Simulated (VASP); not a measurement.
# Mg (P6_3/mmc) in VASP: further runs

The runs below take Mg through single point, with LDA.

All numbers are computed with VASP 6.6.1; they aren't measurements. Logs are shortened: lines on timing, memory, paths and dates and some standing lists are left out, and cuts for length are marked.

### Step 1. The cell of the first run

The structure is hexagonal, space group P6_3/mmc (No. 194). The conventional cell has a = 3.134 Å, b = 3.134 Å, c = 10.192 Å, α = 90.00°, β = 90.00°, γ = 120.00°. Mg (site symmetry -3m) has 12 Mg at 3.12 to 3.13 Å within 4.1 Å. Mg (site symmetry -6m2) has 12 Mg at 3.12 to 3.13 Å within 4.1 Å.

### Step 2. Single point, LDA (21.67 Å³/atom)

Input file INCAR:

```
SYSTEM = Mg
  ALGO = Normal
  EDIFF = 1E-6
  ENCUT = 520
  ISIF = 2
  ISMEAR = -1
  LASPH = .TRUE.
  LCHARG = .FALSE.
  LREAL = .FALSE.
  LWAVE = .FALSE.
  NBANDS = 12
  NELM = 100
  PREC = Accurate
  SIGMA = 0.1
```

Input file KPOINTS:

```
k-points
0
G
  13 13 4
  0 0 0
```

Input file POSCAR:

```
Mg
1.0
    3.1337373776      0.0000000000      0.0000000000
   -1.5668686888      2.7138961778      0.0000000000
    0.0000000000      0.0000000000     10.1916561752
Mg
4
Direct
    0.0000000000      1.0000000000      0.0000000000
    1.0000000000      1.0000000000      0.5000000000
    0.3333333333      0.6666666667      0.2500000000
    0.6666666667      0.3333333333      0.7500000000
```

Potentials or basis: VASP PAW LDA potentials, release 64 (Mg).

On the command line:

```console
$ cat potpaw_LDA.64/Mg/POTCAR > POTCAR
$ mpirun -np 1 vasp_std > vasp.out
```

OUTCAR:

```text
SYSTEM = Mg
   EDIFF = 1E-6
   ENCUT = 520
   ISIF = 2
   ISMEAR = -1
   LASPH = .TRUE.
   LREAL = .FALSE.
   NELM = 100
   PREC = Accurate

 ion  position               nearest neighbor table
   1  0.000  0.000  0.000-   3 3.12   4 3.12   4 3.12   3 3.12   4 3.12   3 3.12
   2  0.000  0.000  0.500-   3 3.12   4 3.12   4 3.12   3 3.12   4 3.12   3 3.12
   3  0.333  0.667  0.250-   1 3.12   2 3.12   1 3.12   2 3.12   1 3.12   2 3.12
   4  0.667  0.333  0.750-   1 3.12   2 3.12   1 3.12   2 3.12   1 3.12   2 3.12

  LATTYP: Found a hexagonal cell.
 ALAT       =     3.1337373776
 C/A-ratio  =     3.2522368492

  Lattice vectors:

 A1 = (   3.1337373776,   0.0000000000,   0.0000000000)
 A2 = (  -1.5668686888,   2.7138961778,   0.0000000000)
 A3 = (   0.0000000000,   0.0000000000,  10.1916561752)

Analysis of symmetry for initial positions (statically):
=====================================================================
 Subroutine PRICEL returns:
 Original cell was already a primitive cell.

 Routine SETGRP: Setting up the symmetry group for a
 hexagonal supercell.

 Subroutine GETGRP returns: Found 24 space group operations
 (whereof 12 operations were pure point group operations)
 out of a pool of 24 trial point group operations.

The static configuration has the point symmetry D_3d.
 The point group associated with its full space group is D_6h.

Analysis of symmetry for dynamics (positions and initial velocities):
=====================================================================
 Subroutine PRICEL returns:
 Original cell was already a primitive cell.

 Routine SETGRP: Setting up the symmetry group for a
 hexagonal supercell.

 Subroutine GETGRP returns: Found 24 space group operations
 (whereof 12 operations were pure point group operations)
 out of a pool of 24 trial point group operations.

The dynamic configuration has the point symmetry D_3d.
 The point group associated with its full space group is D_6h.

 Subroutine INISYM returns: Found 24 space group operations
 (whereof 12 operations are pure point group operations),
 and found     1 'primitive' translations

----------------------------------------------------------------------------------------

                                     Primitive cell

  volume of cell :      86.6763

  direct lattice vectors                    reciprocal lattice vectors
     3.133737378  0.000000000  0.000000000     0.319107787  0.184236967  0.000000000
[... 102 lines left out ...]
   NUPDOWN=      -1.0000    fix difference up-down
   EMIN   =  10.00;   EMAX   =-10.00  energy-range for DOS
   EFERMI =   0.00;   METHOD = LEGACY
   ISMEAR =    -1;   SIGMA  =   0.10  broadening in eV -4-tet -1-fermi 0-gaus
   EFERMI_NEDOS =   21; number of points for ismear=-14 and -15
   IALGO  =     38    algorithm
   IMIX   =      4    mixing-type and parameters
     AMIX     =   0.40;   BMIX     =  1.00
     AMIX_MAG =   1.60;   BMIX_MAG =  1.00
  volume/ion in A,a.u.               =      21.67       146.23
  Fermi-wavevector in a.u.,A,eV,Ry     =   0.739840  1.398095  7.447334  0.547364
  Thomas-Fermi vector in A             =   1.834099
   LORBIT       =      0    0 simple, 1 ext, 2 COOP (PROOUT), +10 PAW based schemes
   GGA     = CA    functional components
   LHFCALC =     F    Hartree Fock is set to
   AEXX    =    0.0000 exact exchange contribution
   IVDW    =     0    specifies the selected vdW correction
   LEPSILON=     F    determine dielectric tensor
   LRPA    =     F    only Hartree local field effects (RPA)
 non-spin polarized calculation
  energy-cutoff  :      520.00
  volume of cell :       86.68
 maximum number of plane-waves:      2356
 NGX is ok and might be reduce to    24

 number of electron       8.0000000 magnetization

 Free energy of the ion-electron system (eV)
  ---------------------------------------------------
  ext. energy  EPLUGINS =         0.00000000
  ---------------------------------------------------
  free energy    TOTEN  =        -7.23265651 eV

  energy without entropy =       -7.16605078  energy(sigma->0) =       -7.19935365

 E-fermi :   2.8190     XC(G=0):  -8.8679

 val. band max:        2.8004889898   @ k =   0.3077   0.2308   0.5000
 cond. band min:       2.8350072876   @ k =   0.0769  -0.0000   0.2500
 fundamental gap:      0.0345182978
 Fermi energy:         2.8189761717

 k-point     1 :       0.0000    0.0000    0.0000
  band No.  band energies     occupation
      1      -4.3958      2.00000
      2      -2.9558      2.00000
      3      -2.9557      2.00000
      4       1.0199      2.00000
      5       1.4862      2.00000
      6       7.9264      0.00000
      7       7.9360      0.00000
      8      14.0508      0.00000
      9      14.0508      0.00000
     10      14.1359      0.00000
     11      14.1359      0.00000
     12      14.8240      0.00000
[... 331 lines left out ...]
 k-point    24 :       0.1538    0.0000    0.2500
  band No.  band energies     occupation
      1      -3.8224      2.00000
      2      -3.1040      2.00000
      3      -1.6846      2.00000
      4       0.3957      2.00000
      5       3.1670      0.05977
      6       6.4497      0.00000
      7       9.4910      0.00000
      8      10.1435      0.00000
      9      10.4909      0.00000
     10      11.4273      0.00000
     11      11.9898      0.00000
     12      12.5968      0.00000

 [... further k-points ...]

------------------------ aborting loop because EDIFF is reached ----------------------------------------

  FORCE on cell =-STRESS in cart. coord.  units (eV):
  Direction    XX          YY          ZZ          XY          YZ          ZX
  --------------------------------------------------------------------------------------
  -------------------------------------------------------------------------------------
  Total       -0.1180673     -0.1180673     -0.1445888     -0.0000000     -0.0000000      0.0000000
  in kB       -2.1824273     -2.1824273     -2.6726665     -0.0000000     -0.0000000      0.0000000
  external PRESSURE =      -2.3458403 kB  Pullay stress =       0.0000000 kB

 VOLUME and BASIS-vectors are now :
 -----------------------------------------------------------------------------
  energy-cutoff  :      520.00
  volume of cell :       86.68
      direct lattice vectors                 reciprocal lattice vectors
     3.133737378  0.000000000  0.000000000     0.319107787  0.184236967  0.000000000
    -1.566868689  2.713896178  0.000000000     0.000000000  0.368473934  0.000000000
     0.000000000  0.000000000 10.191656175     0.000000000  0.000000000  0.098119480

 POSITION                                       TOTAL-FORCE (eV/Angst)
 -----------------------------------------------------------------------------------
      0.00000      0.00000      0.00000         0.000000      0.000000      0.000000
      0.00000      0.00000      5.09583         0.000000      0.000000      0.000000
     -0.00000      1.80926      2.54791        -0.000000      0.000000     -0.000000
      1.56687      0.90463      7.64374         0.000000     -0.000000      0.000000
 -----------------------------------------------------------------------------------
    total drift:                                0.000000     -0.000000      0.000000

  FREE ENERGIE OF THE ION-ELECTRON SYSTEM (eV)
  ---------------------------------------------------
  free  energy   TOTEN  =        -7.2326565079 eV

  energy  without entropy=       -7.1660507838  energy(sigma->0) =       -7.19935365
```

OSZICAR:

```text
N       E                     dE             d eps       ncg     rms          rms(c)
DAV:   1     0.227230231419E+01    0.22723E+01   -0.26385E+03  1512   0.481E+02
DAV:   2    -0.699919111237E+01   -0.92715E+01   -0.87690E+01  1944   0.549E+01
DAV:   3    -0.727344998961E+01   -0.27426E+00   -0.27106E+00  2084   0.711E+00
DAV:   4    -0.727477897583E+01   -0.13290E-02   -0.13287E-02  1788   0.560E-01
DAV:   5    -0.727478873074E+01   -0.97549E-05   -0.97545E-05  2024   0.490E-02    0.130E+00
DAV:   6    -0.725111805273E+01    0.23671E-01   -0.13689E-03  1776   0.205E-01    0.825E-01
DAV:   7    -0.723268860524E+01    0.18429E-01   -0.46417E-03  1680   0.372E-01    0.397E-02
DAV:   8    -0.723265837278E+01    0.30232E-04   -0.51337E-05  2060   0.372E-02    0.674E-03
DAV:   9    -0.723265655650E+01    0.18163E-05   -0.12104E-06  1536   0.575E-03    0.808E-04
DAV:  10    -0.723265650787E+01    0.48635E-07   -0.18503E-07  1132   0.164E-03
   1 F= -.72326565E+01 E0= -.71993536E+01  d E =-.666057E-01
```

It took 18 s on 1 thread of Intel Xeon 8481C, shared host; peak memory 0.2 GiB.

Results:

```yaml
Free_energy: -7.2327 eV
Pressure: -0.2 GPa
Band_gap_on_the_k_mesh: zero (bands 4 and 5 overlap by 2.49 eV)
```

### Step 3. Single point, LDA

Input file INCAR:

```
ALGO = Normal ; EDIFF = 1E-7
ENCUT = 520 ; GGA = CA
ISIF = 2 ; ISMEAR = -1
LASPH = T ; LCHARG = F
LREAL = F ; LWAVE = F
NBANDS = 12 ; NELM = 100
PREC = Accurate ; SIGMA = 0.1
```

Input file KPOINTS:

```
k-points
0
Gamma
  15 15 4
```

POSCAR is that of step 2.

Potentials or basis: VASP PAW LDA potentials, release 64 (Mg).

On the command line:

```console
$ cat potpaw_LDA.64/Mg/POTCAR > POTCAR
$ mpirun -np 1 vasp_std > vasp.out
```

Run time: 24 s. Hardware: 1 thread of Intel Xeon 8481C, shared host; peak memory 0.21 GiB.

It converged, with:

| Quantity | Value |
| --- | --- |
| Free energy | -7.2422 eV |
| Pressure | -0.3 GPa |
| Band gap on the k mesh | zero (bands 4 and 5 overlap by 2.28 eV) |

Stress tensor (GPa, compression positive):
```
-0.09  0.00  0.00
 0.00 -0.09  0.00
 0.00  0.00 -0.65
```

Levels at points of the mesh, in eV from the Fermi level:
```csv
k point,band 1,band 2,band 3,band 4,band 5,band 6,band 7,band 8,band 9
"(0.00, 0.00, 0.00)",-7.16,-5.72,-5.72,-1.75,-1.28,5.16,5.17,11.28,11.28
"(0.00, 0.00, 0.50)",-6.80,-6.80,-3.96,-3.96,1.55,1.55,9.24,9.24,11.47
```

### Step 4. Single point, LDA (23.40 Å³/atom)

This run uses another cell than the first one, of 23.40 Å³/atom.

Input file INCAR:

```
ALGO = Normal ; EDIFF = 1E-6
ENCUT = 520 ; ISIF = 2
ISMEAR = -1 ; LASPH = True
LCHARG = False ; LREAL = False
LWAVE = False ; NBANDS = 12
NELM = 60 ; PREC = Accurate
SIGMA = 0.1
```

Input file KPOINTS:

```
k-points
0
Gamma
  13 13 4
```

Input file POSCAR:

```
Mg
1.0
    3.2151693234      0.0000000000      0.0000000000
   -1.6075846617      2.7844183115      0.0000000000
    0.0000000000      0.0000000000     10.4564921499
Mg
4
Direct
    0.0000000000      1.0000000000      0.0000000000
    1.0000000000      1.0000000000      0.5000000000
    0.3333333333      0.6666666667      0.2500000000
    0.6666666667      0.3333333333      0.7500000000
```

On the command line:

```console
$ cat potpaw_LDA.64/Mg/POTCAR > POTCAR
$ mpirun -np 1 vasp_std > vasp.out
```

Wall time 16 s (1 thread of Intel Xeon 8481C, shared host); peak memory 0.2 GiB.

The run converged. Its results:

| Item | Value |
| --- | --- |
| Free energy | -7.1631 eV |
| Pressure | -2.8 GPa |
| Band gap on the k mesh | zero (bands 4 and 5 overlap by 2.48 eV) |

Levels at points of the mesh, in eV from the Fermi level:
```tsv
k point	band 1	band 2	band 3	band 4	band 5	band 6	band 7	band 8	band 9
(0.00, 0.00, 0.00)	-6.88	-5.51	-5.51	-1.67	-1.33	4.88	4.89	10.76	10.76
(0.00, 0.00, 0.50)	-6.53	-6.53	-3.82	-3.82	1.42	1.42	8.80	8.80	10.97
```

### Step 5. Single point, LDA (24.27 Å³/atom)

This run uses another cell than the first one, of 24.27 Å³/atom.

Input file INCAR:

```
PREC     = Accurate       # precision mode
ENCUT    = 520            # plane-wave cutoff, eV
EDIFF    = 1E-6           # SCF threshold, eV
ISMEAR   = -1             # smearing method
SIGMA    = 0.1            # smearing width, eV
LREAL    = F              # projectors in reciprocal space
LASPH    = T              # aspherical terms in the spheres
NELM     = 100            # most SCF steps
ALGO     = Normal         # electronic algorithm
ISIF     = 2              # what is computed and relaxed
LWAVE    = F              # write WAVECAR
LCHARG   = F              # write CHGCAR
NBANDS   = 12             # bands
```

Input file KPOINTS:

```
regular mesh
0
Gamma
  13 13 4
```

Input file POSCAR:

```
Mg
1.0
    3.2543825700      0.0000000000      0.0000000000
   -1.6271912850      2.8183779793      0.0000000000
    0.0000000000      0.0000000000     10.5840229156
Mg
4
Direct
    0.0000000000      1.0000000000      0.0000000000
    1.0000000000      1.0000000000      0.5000000000
    0.3333333333      0.6666666667      0.2500000000
    0.6666666667      0.3333333333      0.7500000000
```

On the command line:

```console
$ cat potpaw_LDA.64/Mg/POTCAR > POTCAR
$ mpirun -np 1 vasp_std > vasp.out
```

Run time: 38 s. Hardware: 1 thread of Intel Xeon 8481C, shared host; peak memory 0.2 GiB.

It converged, with:

```
Free energy            : -7.0918 eV
Pressure               : -3.8 GPa
Band gap on the k mesh : zero (bands 4 and 5 overlap by 2.47 eV)
```

Stress tensor (GPa, compression positive):
```
-3.78  0.00  0.00
 0.00 -3.78  0.00
 0.00  0.00 -3.70
```

Levels at points of the mesh, in eV from the Fermi level:
| k point | band 1 | band 2 | band 3 | band 4 | band 5 | band 6 | band 7 | band 8 |
| --- | --- | --- | --- | --- | --- | --- | --- | --- |
| (0.00, 0.00, 0.00) | -6.72 | -5.39 | -5.38 | -1.60 | -1.34 | 4.78 | 4.78 | 10.51 |
| (0.00, 0.00, 0.50) | -6.39 | -6.39 | -3.74 | -3.74 | 1.39 | 1.39 | 8.62 | 8.62 |

Caveat: the cell stands under tension.

### Step 6. Single point, LDA (19.07 Å³/atom)

This run uses another cell than the first one, of 19.07 Å³/atom.

Input file INCAR:

```
SYSTEM = Mg
PREC = Accurate
ENCUT = 520
EDIFF = 1E-7
ISMEAR = -1
SIGMA = 0.1
LREAL = .FALSE.
LASPH = .TRUE.
NELM = 60
ALGO = Normal
ISIF = 2
LWAVE = .FALSE.
LCHARG = .FALSE.
GGA = CA
NBANDS = 12
```

Input file KPOINTS:

```
regular mesh
0
G
  13 13 4
  0 0 0
```

Input file POSCAR:

```
Mg
1.0
    3.0030102996      0.0000000000      0.0000000000
   -1.5015051498      2.6006832073      0.0000000000
    0.0000000000      0.0000000000      9.7665007549
Mg
4
Direct
    0.0000000000      1.0000000000      0.0000000000
    1.0000000000      1.0000000000      0.5000000000
    0.3333333333      0.6666666667      0.2500000000
    0.6666666667      0.3333333333      0.7500000000
```

Potentials or basis: VASP PAW LDA potentials, release 64 (Mg).

On the command line:

```console
$ cat potpaw_LDA.64/Mg/POTCAR > POTCAR
$ mpirun -np 1 vasp_std > vasp.out
```

It took 23 s on 1 thread of Intel Xeon 8481C, shared host; peak memory 0.19 GiB.

It converged, with:

```yaml
Free_energy: -7.0583 eV
Pressure: 6.3 GPa
Band_gap_on_the_k_mesh: zero (bands 4 and 5 overlap by 2.48 eV)
```

Stress tensor (GPa, compression positive):
```
6.33 0.00 0.00
0.00 6.33 0.00
0.00 0.00 6.11
```

Levels at points of the mesh, in eV from the Fermi level:
| k point | band 2 | band 3 | band 4 | band 5 | band 6 | band 7 |
| --- | --- | --- | --- | --- | --- | --- |
| (0.00, 0.00, 0.00) | -6.24 | -6.23 | -2.02 | -1.33 | 5.50 | 5.51 |
| (0.00, 0.00, 0.50) | -7.41 | -4.32 | -4.32 | 1.63 | 1.63 | 9.87 |

Caveat: the cell stands under pressure.

### Step 7. Overview

| cell | k mesh | gap on the mesh (eV) | pressure (GPa) |
| --- | --- | --- | --- |
| a = 3.134, b = 3.134, c = 10.192 Å, angles 90.0, 90.0, 120.0°, 4 atoms | 13 × 13 × 4 | none | -0.2 |
| a = 3.134, b = 3.134, c = 10.192 Å, angles 90.0, 90.0, 120.0°, 4 atoms | 15 × 15 × 4 | none | -0.3 |
| a = 3.215, b = 3.215, c = 10.456 Å, angles 90.0, 90.0, 120.0°, 4 atoms | 13 × 13 × 4 | none | -2.8 |
| a = 3.254, b = 3.254, c = 10.584 Å, angles 90.0, 90.0, 120.0°, 4 atoms | 13 × 13 × 4 | none | -3.8 |
| a = 3.003, b = 3.003, c = 9.767 Å, angles 90.0, 90.0, 120.0°, 4 atoms | 13 × 13 × 4 | none | 6.3 |

Alike in all rows: task single point; level LDA; potentials or basis VASP PAW LDA potentials, release 64 (Mg); no spin polarisation; cutoff (eV) 520; smearing fermi-dirac 0.1 eV.

Caveats: the cell stands under tension (at least some runs); the cell stands under pressure (at least some runs).

Absolute energies hang on the potentials; compare differences alone.

The gap in the log of VASP goes by the Fermi energy; the results here count the filled bands.